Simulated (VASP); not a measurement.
# Bi2Se3 (R-3m) in VASP: a series of runs

Runs on Bi2Se3. Level: PBEsol. Tasks: single point.

Everything below comes from runs of VASP 6.6.1. Logs are shortened: lines on timing, memory, paths and dates and some standing lists are left out, and cuts for length are marked.

**1. The cell of the first run**

Symmetry: R-3m, No. 166, trigonal system. Conventional cell: a = 3.812 Å, b = 3.812 Å, c = 29.781 Å, α = 90.00°, β = 90.00°, γ = 120.00°. Bi (site symmetry 3m) has 6 Se at 2.73 to 2.98 Å within 3.6 Å. Se (site symmetry -3m) has 6 Bi at 2.98 Å and 6 Se at 3.81 Å within 3.9 Å. Within 3.6 Å of Se (site symmetry 3m) lie 3 Bi at 2.73 Å and 3 Se at 3.47 Å.

**2. Single point, PBEsol (strain -0.080 along x and y, +0.040 along z)**

INCAR

```
PREC     = Accurate       # precision mode
ENCUT    = 520            # plane-wave cutoff, eV
EDIFF    = 1E-7           # SCF threshold, eV
ISMEAR   = 0              # smearing method
SIGMA    = 0.03           # smearing width, eV
LREAL    = F              # projectors in reciprocal space
LASPH    = T              # aspherical terms in the spheres
NELM     = 100            # most SCF steps
ALGO     = Normal         # electronic algorithm
ISIF     = 2              # what is computed and relaxed
LWAVE    = F              # write WAVECAR
LCHARG   = F              # write CHGCAR
GGA      = PS             # functional
NBANDS   = 32             # bands
```

KPOINTS

```
regular mesh
0
Gamma
  12 12 12
```

POSCAR

```
Bi2Se3
1.0
    1.9057793531      1.1003022225      9.9271432000
   -1.9057793531      1.1003022225      9.9271432000
    0.0000000000     -2.2006044450      9.9271432000
Bi Se
2 3
Direct
    0.4008000000      0.4008000000      0.4008000000
    0.5992000000      0.5992000000      0.5992000000
    0.0000000000      0.0000000000      0.0000000000
    0.2117000000      0.2117000000      0.2117000000
    0.7883000000      0.7883000000      0.7883000000
```

Potentials or basis: VASP PAW PBE potentials, release 64 (Bi_d, Se).

On the command line:

```console
$ cat potpaw_PBE.64/Bi_d/POTCAR potpaw_PBE.64/Se/POTCAR > POTCAR
$ mpirun -np 1 vasp_std > vasp.out
```

OUTCAR:

```text
PREC = Accurate
   ENCUT = 520
   EDIFF = 1E-7
   ISMEAR = 0
   LREAL = F
   LASPH = T
   NELM = 100
   ISIF = 2
   GGA = PS

 ion  position               nearest neighbor table
   1  0.401  0.401  0.401-   5 2.73   5 2.73   5 2.73   3 2.98   3 2.98   3 2.98
   2  0.599  0.599  0.599-   4 2.73   4 2.73   4 2.73   3 2.98   3 2.98   3 2.98
   3  0.000  0.000  0.000-   2 2.98   1 2.98   2 2.98   2 2.98   1 2.98   1 2.98
   4  0.212  0.212  0.212-   2 2.73   2 2.73   2 2.73
   5  0.788  0.788  0.788-   1 2.73   1 2.73   1 2.73

  LATTYP: Found a trigonal (rhomboedric) cell.
 ALAT       =    10.1681282465
 COS(alpha) =     0.9297424178

  Lattice vectors:

 A1 = (   1.9057793531,   1.1003022225,   9.9271432000)
 A2 = (  -1.9057793531,   1.1003022225,   9.9271432000)
 A3 = (   0.0000000000,  -2.2006044450,   9.9271432000)

Analysis of symmetry for initial positions (statically):
=====================================================================
 Subroutine PRICEL returns:
 Original cell was already a primitive cell.

 Routine SETGRP: Setting up the symmetry group for a
 trigonal (rhombohedral) supercell.

 Subroutine GETGRP returns: Found 12 space group operations
 (whereof 12 operations were pure point group operations)
 out of a pool of 12 trial point group operations.

The static configuration has the point symmetry D_3d.

Analysis of symmetry for dynamics (positions and initial velocities):
=====================================================================
 Subroutine PRICEL returns:
 Original cell was already a primitive cell.

 Routine SETGRP: Setting up the symmetry group for a
 trigonal (rhombohedral) supercell.

 Subroutine GETGRP returns: Found 12 space group operations
 (whereof 12 operations were pure point group operations)
 out of a pool of 12 trial point group operations.

The dynamic configuration has the point symmetry D_3d.

 Subroutine INISYM returns: Found 12 space group operations
 (whereof 12 operations are pure point group operations),
 and found     1 'primitive' translations

----------------------------------------------------------------------------------------

                                     Primitive cell

  volume of cell :     124.8993

  direct lattice vectors                    reciprocal lattice vectors
     1.905779353  1.100302223  9.927143200     0.262359858  0.151473535  0.033577972
    -1.905779353  1.100302223  9.927143200    -0.262359858  0.151473535  0.033577972
     0.000000000 -2.200604445  9.927143200     0.000000000 -0.302947069  0.033577972

  length of vectors
    10.168128246 10.168128246 10.168128246     0.304802242  0.304802242  0.304802242

  position of ions in fractional coordinates (direct lattice)
     0.400800000  0.400800000  0.400800000
     0.599200000  0.599200000  0.599200000
     0.000000000  0.000000000  0.000000000
     0.211700000  0.211700000  0.211700000
     0.788300000  0.788300000  0.788300000

  ion indices of the primitive-cell ions
   primitive index   ion index
                 1           1
                 2           2
                 3           3
                 4           4
                 5           5

----------------------------------------------------------------------------------------

 KPOINTS: regular mesh

Automatic generation of k-mesh.
 Grid dimensions read from file:
 generate k-points for:   12   12   12

 Generating k-lattice:

  Cartesian coordinates                     Fractional coordinates (reciprocal lattice)
     0.021863321  0.012622795  0.002798164     0.083333333  0.000000000  0.000000000
    -0.021863321  0.012622795  0.002798164     0.000000000  0.083333333  0.000000000
     0.000000000 -0.025245589  0.002798164     0.000000000  0.000000000  0.083333333

  Length of vectors
     0.025400187  0.025400187  0.025400187

  Shift w.r.t. Gamma in fractional coordinates (k-lattice)
     0.000000000  0.000000000  0.000000000

 Subroutine IBZKPT returns following result:
 ===========================================

 Found    189 irreducible k-points:

 Following reciprocal coordinates:
            Coordinates               Weight
  0.000000  0.000000  0.000000      1.000000
  0.083333 -0.000000  0.000000      6.000000
  0.166667 -0.000000  0.000000      6.000000
  0.250000  0.000000  0.000000      6.000000
  0.333333  0.000000  0.000000      6.000000
  0.416667 -0.000000  0.000000      6.000000
[... 16 lines left out ...]
  0.500000  0.166667  0.000000     12.000000
 -0.416667  0.166667  0.000000     12.000000
 [... further k-points ...]
   k-points           NKPTS =    189   k-points in BZ     NKDIM =    189   number of bands    NBANDS=     32
   number of dos      NEDOS =    301   number of ions     NIONS =      5
   total plane-waves  NPLWV = 512000
   dimension x,y,z NGX =    80 NGY =   80 NGZ =   80
   dimension x,y,z NGXF=   160 NGYF=  160 NGZF=  160
   ions per type =               2   3
   NGX,Y,Z   is equivalent  to a cutoff of  13.08, 13.08, 13.08 a.u.
   NGXF,Y,Z  is equivalent  to a cutoff of  26.16, 26.16, 26.16 a.u.
 SYSTEM =  unknown system
   PREC   = accura    normal or accurate (medium, high low for compatibility)
   ISTART =      0    job   : 0-new  1-cont  2-samecut
   ICHARG =      2    charge: 1-file 2-atom 10-const
   ISPIN  =      1    spin polarized calculation?
   LNONCOLLINEAR =      F non collinear calculations
   LSORBIT =      F    spin-orbit coupling
   LASPH  =      T    aspherical Exc in radial PAW
   ENCUT  =  520.0 eV  38.22 Ry    6.18 a.u.  18.91 18.91 18.91*2*pi/ulx,y,z
   NELM   =    100;   NELMIN=  2; NELMDL= -5     # of ELM steps
   EDIFF  = 0.1E-06   stopping-criterion for ELM
   LREAL  =      F    real-space projection
   EDIFFG = 0.1E-05   stopping-criterion for IOM
   NSW    =      0    number of steps for IOM
   IBRION =     -1    ionic relax: 0-MD 1-quasi-New 2-CG
   NFREE  =      0    steps in history (QN), initial steepest desc. (CG)
   ISIF   =      2    stress and relaxation
   ISYM   =      2    0-nonsym 1-usesym 2-fastsym
   POTIM  = 0.5000    time-step for ionic-motion
   TEBEG  =    0.0;   TEEND  =   0.0 temperature during run
   PSTRESS=    0.0 pullay stress
   NELECT =      48.0000    total number of electrons
   NUPDOWN=      -1.0000    fix difference up-down
   EMIN   =  10.00;   EMAX   =-10.00  energy-range for DOS
   EFERMI =   0.00;   METHOD = LEGACY
   ISMEAR =     0;   SIGMA  =   0.03  broadening in eV -4-tet -1-fermi 0-gaus
   EFERMI_NEDOS =   21; number of points for ismear=-14 and -15
   IALGO  =     38    algorithm
   IMIX   =      4    mixing-type and parameters
     AMIX     =   0.40;   BMIX     =  1.00
     AMIX_MAG =   1.60;   BMIX_MAG =  1.00
  volume/ion in A,a.u.               =      24.98       168.57
  Fermi-wavevector in a.u.,A,eV,Ry     =   1.190242  2.249231 19.275041  1.416676
  Thomas-Fermi vector in A             =   2.326331
   LORBIT       =      0    0 simple, 1 ext, 2 COOP (PROOUT), +10 PAW based schemes
   GGA     = PS    functional components
   LHFCALC =     F    Hartree Fock is set to
   AEXX    =    0.0000 exact exchange contribution
   IVDW    =     0    specifies the selected vdW correction
   LEPSILON=     F    determine dielectric tensor
   LRPA    =     F    only Hartree local field effects (RPA)
 non-spin polarized calculation
 Gauss-broadening in eV      SIGMA  =   0.03
  energy-cutoff  :      520.00
  volume of cell :      124.90
 maximum number of plane-waves:      3385
 NGX is ok and might be reduce to    80

 number of electron      48.0000000 magnetization

 Free energy of the ion-electron system (eV)
  ---------------------------------------------------
  ext. energy  EPLUGINS =         0.00000000
  ---------------------------------------------------
  free energy    TOTEN  =       -21.39092543 eV

  energy without entropy =      -21.39092345  energy(sigma->0) =      -21.39092444

 E-fermi :   6.8522     XC(G=0): -10.2708

 val. band max:        6.8057793500   @ k =   0.0000   0.0000   0.0000
 cond. band min:       6.9121333829   @ k =   0.5000   0.1667   0.1667
 fundamental gap:      0.1063540329
 Fermi energy:         6.8522386961

 k-point     1 :       0.0000    0.0000    0.0000
  band No.  band energies     occupation
      1     -16.8392      2.00000
      2     -16.8392      2.00000
      3     -16.8375      2.00000
      4     -16.8375      2.00000
      5     -16.7955      2.00000
      6     -16.7913      2.00000
[... 24 lines left out ...]
     31      11.5621      0.00000
     32      13.7057      0.00000

 k-point     2 :       0.0833   -0.0000    0.0000
  band No.  band energies     occupation
      1     -16.8411      2.00000
      2     -16.8392      2.00000
      3     -16.8348      2.00000
      4     -16.8331      2.00000
      5     -16.7929      2.00000
      6     -16.7886      2.00000
[... 24 lines left out ...]
     31      11.7660      0.00000
     32      12.8083      0.00000

 k-point     3 :       0.1667   -0.0000    0.0000
  band No.  band energies     occupation
      1     -16.8473      2.00000
      2     -16.8446      2.00000
      3     -16.8232      2.00000
      4     -16.8215      2.00000
      5     -16.7879      2.00000
      6     -16.7826      2.00000
[... 24 lines left out ...]
     31      11.4050      0.00000
     32      12.5355      0.00000

 k-point     4 :       0.2500    0.0000    0.0000
  band No.  band energies     occupation
      1     -16.8573      2.00000
      2     -16.8536      2.00000
      3     -16.8086      2.00000
      4     -16.8069      2.00000
      5     -16.7958      2.00000
      6     -16.7912      2.00000
[... 654 lines left out ...]
     31      11.4472      0.00000
     32      12.4387      0.00000

 k-point    23 :       0.5000    0.1667    0.0000
  band No.  band energies     occupation
      1     -16.8642      2.00000
      2     -16.8592      2.00000
      3     -16.8065      2.00000
      4     -16.8038      2.00000
      5     -16.8018      2.00000
      6     -16.7984      2.00000
[... 24 lines left out ...]
     31      11.4137      0.00000
     32      11.9340      0.00000

 k-point    24 :      -0.4167    0.1667    0.0000
  band No.  band energies     occupation
      1     -16.8661      2.00000
      2     -16.8608      2.00000
      3     -16.8067      2.00000
      4     -16.8048      2.00000
      5     -16.8021      2.00000
      6     -16.7989      2.00000
[... 24 lines left out ...]
     31      11.2614      0.00000
     32      11.9775      0.00000

 [... further k-points ...]

------------------------ aborting loop because EDIFF is reached ----------------------------------------

  FORCE on cell =-STRESS in cart. coord.  units (eV):
  Direction    XX          YY          ZZ          XY          YZ          ZX
  --------------------------------------------------------------------------------------
  -------------------------------------------------------------------------------------
  Total        9.4406623      9.4406623      4.9430176      0.0000000      0.0000000      0.0000000
  in kB      121.1024419    121.1024419     63.4077864      0.0000000      0.0000000      0.0000000
  external PRESSURE =     101.8708900 kB  Pullay stress =       0.0000000 kB

 VOLUME and BASIS-vectors are now :
 -----------------------------------------------------------------------------
  energy-cutoff  :      520.00
  volume of cell :      124.90
      direct lattice vectors                 reciprocal lattice vectors
     1.905779353  1.100302223  9.927143200     0.262359858  0.151473535  0.033577972
    -1.905779353  1.100302223  9.927143200    -0.262359858  0.151473535  0.033577972
     0.000000000 -2.200604445  9.927143200     0.000000000 -0.302947069  0.033577972

 POSITION                                       TOTAL-FORCE (eV/Angst)
 -----------------------------------------------------------------------------------
      0.00000      0.00000     11.93640         0.000000     -0.000000     -0.815067
      0.00000      0.00000     17.84503         0.000000     -0.000000      0.815067
      0.00000      0.00000      0.00000         0.000000      0.000000      0.000000
      0.00000      0.00000      6.30473         0.000000     -0.000000     -0.981602
      0.00000      0.00000     23.47670         0.000000      0.000000      0.981602
 -----------------------------------------------------------------------------------
    total drift:                                0.000000      0.000000     -0.000000

  FREE ENERGIE OF THE ION-ELECTRON SYSTEM (eV)
  ---------------------------------------------------
  free  energy   TOTEN  =       -21.3909254338 eV

  energy  without entropy=      -21.3909234513  energy(sigma->0) =      -21.39092444
```

Run time: 1.9 h. Hardware: 1 thread of Intel Xeon Platinum 8488C (Sapphire Rapids), shared host; peak memory 1.3 GiB.

What came out:

```yaml
Free_energy: -21.3909 eV
Pressure: 10.2 GPa
Largest_force: 0.982 eV/Å
Band_gap_on_the_k_mesh: 0.11 eV (least direct gap 0.43 eV)
```

Forces on the atoms (eV/Å):
```
Bi   0.000  0.000 -0.815
Bi   0.000  0.000  0.815
Se   0.000  0.000  0.000
Se   0.000  0.000 -0.982
Se   0.000  0.000  0.982
```

Stress tensor (GPa, compression positive):
```
12.11  0.00  0.00
 0.00 12.11  0.00
 0.00  0.00  6.34
```

Levels at points of the mesh, in eV from the valence-band top:
```
           k point  band 21  band 22  band 23  band 24  band 25  band 26  band 27  band 28
(0.00, 0.00, 0.00)    -2.10    -1.38    -1.38     0.00     0.43     1.54     1.54     2.20
(0.50, 0.00, 0.00)    -3.66    -3.34    -1.78    -1.13     0.32     1.56     2.09     2.17
(0.50, 0.50, 0.00)    -2.89    -2.65    -2.10    -2.09     0.17     1.31     2.21     2.53
(0.50, 0.50, 0.50)    -1.48    -1.48    -1.47    -0.92     0.74     1.78     1.78     2.32
```

Caveat: the cell differs from its parent crystal (strain -0.080 along x and y, +0.040 along z); the stress differs along the axes, from 6 to 12 GPa; the PAW data sets were made with another functional, which shifts forces and pressure a little; spin-orbit coupling is left out, which moves the levels of the heavy elements. A k mesh can miss the band edges.

**3. Single point, PBEsol (strain +0.080 along x and y, -0.080 along z)**

INCAR

```
  ALGO = Normal
  EDIFF = 1E-6
  ENCUT = 520
  GGA = PS
  ISIF = 2
  ISMEAR = 0
  LASPH = True
  LCHARG = True
  LELF = True
  LREAL = False
  LVHAR = True
  LWAVE = False
  NBANDS = 32
  NELM = 100
  PREC = Accurate
  SIGMA = 0.03
```

KPOINTS

```
k-points
0
Gamma
  12 12 12
```

Edit POSCAR of step 2 so:

```diff
@@ -2,5 +2,5 @@
 1.0
-    1.9057793531      1.1003022225      9.9271432000
-   -1.9057793531      1.1003022225      9.9271432000
-    0.0000000000     -2.2006044450      9.9271432000
+    2.2372192405      1.2916591307      8.7817036000
+   -2.2372192405      1.2916591307      8.7817036000
+    0.0000000000     -2.5833182615      8.7817036000
 Bi Se
```

Potentials or basis: VASP PAW PBE potentials, release 64 (Bi_d, Se).

On the command line:

```console
$ cat potpaw_PBE.64/Bi_d/POTCAR potpaw_PBE.64/Se/POTCAR > POTCAR
$ mpirun -np 1 vasp_std > vasp.out
```

Run time: 55 min. Hardware: 1 thread of Intel Xeon 8259CL, shared host; peak memory 1.2 GiB.

Results (log left out):

```
Free energy            : -21.6079 eV
Pressure               : -4.5 GPa
Largest force          : 0.147 eV/Å
Band gap on the k mesh : zero (bands 24 and 25 overlap by 0.03 eV)
```

Forces on the atoms (eV/Å):
```
Bi   0.000  0.000  0.145
Bi   0.000  0.000 -0.145
Se   0.000  0.000  0.000
Se   0.000  0.000  0.147
Se   0.000  0.000 -0.147
```

Stress tensor (GPa, compression positive):
```
-6.25  0.00  0.00
 0.00 -6.25  0.00
 0.00  0.00 -1.04
```

Levels at points of the mesh, in eV from the Fermi level:
```
           k point  band 21  band 22  band 23  band 24  band 25  band 26  band 27  band 28
(0.00, 0.00, 0.00)    -1.45    -1.23    -1.23    -0.25    -0.05     1.01     1.01     1.85
(0.50, 0.00, 0.00)    -2.33    -1.41    -0.87    -0.26     0.80     2.06     2.97     3.67
(0.50, 0.50, 0.00)    -1.69    -1.48    -1.45    -0.10     1.58     2.62     2.82     2.94
(0.50, 0.50, 0.50)    -1.52    -1.52    -1.41    -0.41     0.32     1.49     1.49     1.51
```

Caveat: the cell differs from its parent crystal (strain +0.080 along x and y, -0.080 along z); the stress differs along the axes, from -6 to -1 GPa; the PAW data sets were made with another functional, which shifts forces and pressure a little; spin-orbit coupling is left out, which moves the levels of the heavy elements.

The gap in the log of VASP goes by the Fermi energy; the results here count the filled bands.